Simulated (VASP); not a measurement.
# BeCdO2: single point with r2SCAN

Crystal: BeCdO2.

```xyz
4
Lattice="2.9825 0.0000 0.0000 0.0000 2.9825 0.0000 0.0000 0.0000 4.8164" Properties=species:S:1:pos:R:3 pbc="T T T"
Be    0.0000    0.0000    0.0000
O     0.0000    1.4913    0.8334
O     1.4913    0.0000    3.9830
Cd    1.4913    1.4913    2.4082
```

- Program: VASP 6.6.1
- Task: single point
- Functional: r2SCAN
- Potentials or basis: VASP PAW PBE potentials, release 64 (Be, O, Cd)
- Cutoff: 660 eV
- k mesh: 8 × 8 × 6
- Occupations: gaussian, width 0.01 eV
- Spin: no spin polarisation

| Property | Result |
| --- | --- |
| Pressure | 1.5 GPa |
| Largest force | 0.131 eV/Å |
| Band gap on the k mesh | 1.43 eV |

Forces in eV/Å, atoms in the order of the input:
```
Be   0.000  0.000  0.000
O    0.000  0.000 -0.131
O    0.000  0.000  0.131
Cd   0.000  0.000  0.000
```

Stress tensor (GPa, compression positive):
```
1.24 0.00 0.00
0.00 1.24 0.00
0.00 0.00 1.99
```

Levels at points of the mesh, in eV from the valence-band top:
| k point | band 10 | band 11 | band 12 | band 13 | band 14 | band 15 | band 16 | band 17 |
| --- | --- | --- | --- | --- | --- | --- | --- | --- |
| (0.00, 0.00, 0.00) | -3.00 | -1.62 | 0.00 | 0.00 | 1.43 | 7.13 | 12.19 | 14.19 |
| (0.50, 0.00, 0.00) | -2.50 | -2.31 | -2.23 | -0.33 | 5.27 | 5.98 | 10.20 | 12.39 |
| (0.50, 0.50, 0.00) | -3.09 | -2.03 | -2.03 | -1.65 | 5.77 | 5.77 | 9.51 | 10.57 |
| (0.00, 0.00, 0.50) | -2.51 | -2.51 | -0.48 | -0.48 | 3.65 | 6.61 | 9.28 | 14.22 |
| (0.50, 0.00, 0.50) | -2.25 | -1.16 | -1.11 | -0.25 | 4.95 | 5.39 | 11.16 | 11.50 |
| (0.50, 0.50, 0.50) | -2.97 | -2.69 | -2.69 | -1.64 | 7.68 | 7.68 | 9.96 | 10.71 |

It took 5.4 min on 1 thread of Intel(R) Xeon(R) Processor (Emerald Rapids), on a shared host, peak memory 0.23 GiB.

Caveat: the PAW data sets were made with another functional, which shifts forces and pressure a little.
